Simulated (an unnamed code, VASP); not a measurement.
One calculation of Hf3SnS4, two programs

```
Hf Sn S
1.0
     5.36935    0.00000    0.00000
     0.00000    5.36935    0.00000
     0.00000    0.00000    5.36935
Hf Sn S
3 1 4
Cartesian
  2.6847 0.0000 2.6847
  2.6847 2.6847 0.0000
  0.0000 2.6847 2.6847
  0.0000 0.0000 0.0000
  2.6847 0.0000 0.0000
  2.6847 2.6847 2.6847
  0.0000 2.6847 0.0000
  0.0000 0.0000 2.6847
```

Alike in both runs: functional PBE; k mesh 2 × 2 × 2; occupations gaussian, width 0.15 eV; no spin polarisation.

The unnamed code relaxed the structure, and its values are those at the end. VASP's run is a single point on that final structure, the one shown.

|  | VASP | unnamed code |
| --- | --- | --- |
| version | VASP 6.6.1 | unnamed code |
| potentials or method | VASP PAW PBE potentials, release 64 (Hf_pv, Sn_d, S) | scalar-relativistic, plane waves, PAW |
| plane-wave cutoff (eV) | 500 | 420 |
| valence electrons in the cell | 68 | 116 |

```tsv
	VASP	unnamed code	unnamed code less VASP
gap on the k mesh at the Fermi level (eV)	none	none	-
pressure (GPa)	-0.7	-0.2	+0.49
```

A gap of «none» marks a metal or a gap that the smearing closes. With one functional, cell and mesh, what is left measures potentials, basis and numerics. VASP's potentials hold 68 valence electrons a cell and the unnamed code's 116, so a difference there can come from the potentials and not from the codes.

The k mesh is coarse, so the values compare programs but aren't converged. Spin-orbit coupling is off throughout.

Cost of the runs:

|  | unnamed code | VASP |
| --- | --- | --- |
| wall time | 20 s | not given |
| run on | 1 thread | 1 core |
| processor | Intel Xeon at 2.7 GHz | Intel Xeon 8259CL |
| launch command | `dft run input.yaml --threads 1 --pin off --max-ram 2560MiB --backend cpu --events-out ev --progress --plain --runs-dir out` | `mpirun -np 1 vasp_std > vasp.out` |

Each run was timed once on a shared host, so it is rough. The unnamed code's time covers its whole relaxation, of 5 steps. The unnamed code was a development build. These times show the scale of the cost.
